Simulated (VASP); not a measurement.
# Br (P6/mmm) in VASP: single point with PBE

Aim: the single point of Br with PBE.

Program: VASP 6.6.1. These are calculated values, not measurements. Logs are shortened: lines on timing, memory, paths and dates and some standing lists are left out, and cuts for length are marked.

**1. The cell of the first run**

The structure is hexagonal, space group P6/mmm (No. 191). Conventional cell: a = 4.868 Å, b = 4.868 Å, c = 2.476 Å, α = 90.00°, β = 90.00°, γ = 120.00°. Br (site symmetry 6/mmm) has 14 Br at 2.48 to 3.07 Å within 3.3 Å. Within 3.3 Å of Br (site symmetry -6m2) lie 11 Br at 2.48 to 3.07 Å.

**2. Single point, PBE**

INCAR reads:

```
SYSTEM = Br
PREC = Accurate ; ENCUT = 500
EDIFF = 1E-6 ; ISMEAR = -1
SIGMA = 0.08 ; LREAL = .False.
LASPH = .True. ; NELM = 120
ALGO = Normal ; ISIF = 2
LWAVE = .False. ; LCHARG = .False.
GGA = PE ; NBANDS = 18
GGA_COMPAT = .False.
```

KPOINTS reads:

```
Automatic mesh
0
Gamma
  8 8 11
  0 0 0
```

POSCAR reads:

```
Br
1.0
    4.8677159239      0.0000000000      0.0000000000
   -2.4338579619      4.2155656485      0.0000000000
    0.0000000000      0.0000000000      2.4759561368
Br
3
Direct
    0.0000000000      0.0000000000      0.0000000000
    0.3333333333      0.6666666667      0.5000000000
    0.6666666667      0.3333333333      0.5000000000
```

Potentials or basis: VASP PAW PBE potentials, release 64 (Br).

Run with:

```bash
> cat potpaw_PBE.64/Br/POTCAR > POTCAR
> mpirun -np 1 vasp_std > vasp.out
```

OUTCAR:

```text
SYSTEM = Br
   PREC = Accurate
   ENCUT = 500
   EDIFF = 1E-6
   ISMEAR = -1
   LREAL = .False.
   LASPH = .True.
   NELM = 120
   ISIF = 2
   GGA = PE

 ion  position               nearest neighbor table
   1  0.000  0.000  0.000-
   2  0.333  0.667  0.500-
   3  0.667  0.333  0.500-

  LATTYP: Found a hexagonal cell.
 ALAT       =     4.8677159239
 C/A-ratio  =     0.5086484453

  Lattice vectors:

 A1 = (   4.8677159239,   0.0000000000,   0.0000000000)
 A2 = (  -2.4338579619,   4.2155656485,   0.0000000000)
 A3 = (   0.0000000000,   0.0000000000,   2.4759561368)

Analysis of symmetry for initial positions (statically):
=====================================================================
 Subroutine PRICEL returns:
 Original cell was already a primitive cell.

 Routine SETGRP: Setting up the symmetry group for a
 hexagonal supercell.

 Subroutine GETGRP returns: Found 24 space group operations
 (whereof 24 operations were pure point group operations)
 out of a pool of 24 trial point group operations.

The static configuration has the point symmetry D_6h.

Analysis of symmetry for dynamics (positions and initial velocities):
=====================================================================
 Subroutine PRICEL returns:
 Original cell was already a primitive cell.

 Routine SETGRP: Setting up the symmetry group for a
 hexagonal supercell.

 Subroutine GETGRP returns: Found 24 space group operations
 (whereof 24 operations were pure point group operations)
 out of a pool of 24 trial point group operations.

The dynamic configuration has the point symmetry D_6h.

 Subroutine INISYM returns: Found 24 space group operations
 (whereof 24 operations are pure point group operations),
 and found     1 'primitive' translations

----------------------------------------------------------------------------------------

                                     Primitive cell

  volume of cell :      50.8071

  direct lattice vectors                    reciprocal lattice vectors
     4.867715924  0.000000000  0.000000000     0.205435160  0.118608045  0.000000000
    -2.433857962  4.215565649  0.000000000     0.000000000  0.237216090  0.000000000
     0.000000000  0.000000000  2.475956137     0.000000000  0.000000000  0.403884376

  length of vectors
     4.867715924  4.867715924  2.475956137     0.237216090  0.237216090  0.403884376

  position of ions in fractional coordinates (direct lattice)
     0.000000000  0.000000000  0.000000000
[... 79 lines left out ...]
   NELM   =    120;   NELMIN=  2; NELMDL= -5     # of ELM steps
   EDIFF  = 0.1E-05   stopping-criterion for ELM
   LREAL  =      F    real-space projection
   EDIFFG = 0.1E-04   stopping-criterion for IOM
   NSW    =      0    number of steps for IOM
   IBRION =     -1    ionic relax: 0-MD 1-quasi-New 2-CG
   NFREE  =      0    steps in history (QN), initial steepest desc. (CG)
   ISIF   =      2    stress and relaxation
   ISYM   =      2    0-nonsym 1-usesym 2-fastsym
   POTIM  = 0.5000    time-step for ionic-motion
   TEBEG  =    0.0;   TEEND  =   0.0 temperature during run
   PSTRESS=    0.0 pullay stress
   NELECT =      21.0000    total number of electrons
   NUPDOWN=      -1.0000    fix difference up-down
   EMIN   =  10.00;   EMAX   =-10.00  energy-range for DOS
   EFERMI =   0.00;   METHOD = LEGACY
   ISMEAR =    -1;   SIGMA  =   0.08  broadening in eV -4-tet -1-fermi 0-gaus
   EFERMI_NEDOS =   21; number of points for ismear=-14 and -15
   IALGO  =     38    algorithm
   IMIX   =      4    mixing-type and parameters
     AMIX     =   0.40;   BMIX     =  1.00
     AMIX_MAG =   1.60;   BMIX_MAG =  1.00
  volume/ion in A,a.u.               =      16.94       114.29
  Fermi-wavevector in a.u.,A,eV,Ry     =   1.219476  2.304475 20.233519  1.487122
  Thomas-Fermi vector in A             =   2.354727
   LORBIT       =      0    0 simple, 1 ext, 2 COOP (PROOUT), +10 PAW based schemes
   GGA     = PE    functional components
   LHFCALC =     F    Hartree Fock is set to
   AEXX    =    0.0000 exact exchange contribution
   IVDW    =     0    specifies the selected vdW correction
   LEPSILON=     F    determine dielectric tensor
   LRPA    =     F    only Hartree local field effects (RPA)
 non-spin polarized calculation
  energy-cutoff  :      500.00
  volume of cell :       50.81
 maximum number of plane-waves:      1306
 NGX is ok and might be reduce to    36

 number of electron      21.0000002 magnetization

 Free energy of the ion-electron system (eV)
  ---------------------------------------------------
  ext. energy  EPLUGINS =         0.00000000
  ---------------------------------------------------
  free energy    TOTEN  =        -0.79119006 eV

  energy without entropy =       -0.74292243  energy(sigma->0) =       -0.76705625

 E-fermi :   7.4577     XC(G=0): -11.4333

 val. band max:        7.4264631280   @ k =   0.3750   0.0000   0.1818
 cond. band min:       7.4611978927   @ k =   0.3750   0.0000   0.3636
 fundamental gap:      0.0347347647
 Fermi energy:         7.4577047179

 k-point     1 :       0.0000    0.0000    0.0000
  band No.  band energies     occupation
      1     -12.0635      2.00000
      2      -8.8858      2.00000
      3      -8.7113      2.00000
      4       0.4989      2.00000
      5       0.4989      2.00000
      6       0.8641      2.00000
[... 481 lines left out ...]
      5       1.7159      2.00000
      6       4.4799      2.00000
[... 10 lines left out ...]
     17      19.9701      0.00000
     18      20.3519      0.00000

 [... further k-points ...]

------------------------ aborting loop because EDIFF is reached ----------------------------------------

  FORCE on cell =-STRESS in cart. coord.  units (eV):
  Direction    XX          YY          ZZ          XY          YZ          ZX
  --------------------------------------------------------------------------------------
  -------------------------------------------------------------------------------------
  Total       14.9230549     14.9230549     14.9335223      0.0000000      0.0000000      0.0000000
  in kB      470.5917298    470.5917298    470.9218146      0.0000000      0.0000000      0.0000000
  external PRESSURE =     470.7017580 kB  Pullay stress =       0.0000000 kB

 VOLUME and BASIS-vectors are now :
 -----------------------------------------------------------------------------
  energy-cutoff  :      500.00
  volume of cell :       50.81
      direct lattice vectors                 reciprocal lattice vectors
     4.867715924  0.000000000  0.000000000     0.205435160  0.118608045  0.000000000
    -2.433857962  4.215565649  0.000000000     0.000000000  0.237216090  0.000000000
     0.000000000  0.000000000  2.475956137     0.000000000  0.000000000  0.403884376

 POSITION                                       TOTAL-FORCE (eV/Angst)
 -----------------------------------------------------------------------------------
      0.00000      0.00000      0.00000        -0.000000      0.000000     -0.000000
     -0.00000      2.81038      1.23798         0.000000      0.000000      0.000000
      2.43386      1.40519      1.23798        -0.000000     -0.000000     -0.000000
 -----------------------------------------------------------------------------------
    total drift:                                0.000000      0.000000     -0.000000

  FREE ENERGIE OF THE ION-ELECTRON SYSTEM (eV)
  ---------------------------------------------------
  free  energy   TOTEN  =        -0.7911900633 eV

  energy  without entropy=       -0.7429224289  energy(sigma->0) =       -0.76705625
```

OSZICAR:

```text
N       E                     dE             d eps       ncg     rms          rms(c)
DAV:   1     0.111100269206E+03    0.11110E+03   -0.93876E+03  2160   0.993E+02
DAV:   2     0.421355423098E+01   -0.10689E+03   -0.10368E+03  2902   0.188E+02
DAV:   3    -0.845662731021E+00   -0.50592E+01   -0.50097E+01  2624   0.424E+01
DAV:   4    -0.870014604631E+00   -0.24352E-01   -0.24341E-01  2954   0.347E+00
DAV:   5    -0.870096101980E+00   -0.81497E-04   -0.81494E-04  2664   0.198E-01    0.222E+01
DAV:   6    -0.801852390002E+00    0.68244E-01   -0.10599E-01  2722   0.193E+00    0.135E+01
DAV:   7    -0.793161503008E+00    0.86909E-02   -0.89486E-02  2588   0.166E+00    0.782E-01
DAV:   8    -0.791821149210E+00    0.13404E-02   -0.37349E-03  2738   0.396E-01    0.255E-01
DAV:   9    -0.791179581849E+00    0.64157E-03   -0.16859E-03  2504   0.231E-01    0.155E-01
DAV:  10    -0.791188376374E+00   -0.87945E-05   -0.77905E-05  2674   0.542E-02    0.314E-02
DAV:  11    -0.791189608558E+00   -0.12322E-05   -0.65026E-06  2686   0.160E-02    0.125E-02
DAV:  12    -0.791190063252E+00   -0.45469E-06   -0.81254E-07  1770   0.665E-03
   1 F= -.79119006E+00 E0= -.76705625E+00  d E =-.482676E-01
```

Wall time 29 s (1 thread of Intel Xeon 8481C, shared host); peak memory 0.18 GiB.

Results:

| Item | Value |
| --- | --- |
| Free energy | -0.7912 eV |
| Pressure | 47.1 GPa |
| Band gap on the k mesh | zero (an odd number of electrons rules out a gap without spin polarisation) |

Caveat: the cell stands under pressure; an odd number of electrons without spin polarisation forces a metal; a magnetic or distorted state may lie lower.

The gap in the log of VASP goes by the Fermi energy; the results here count the filled bands.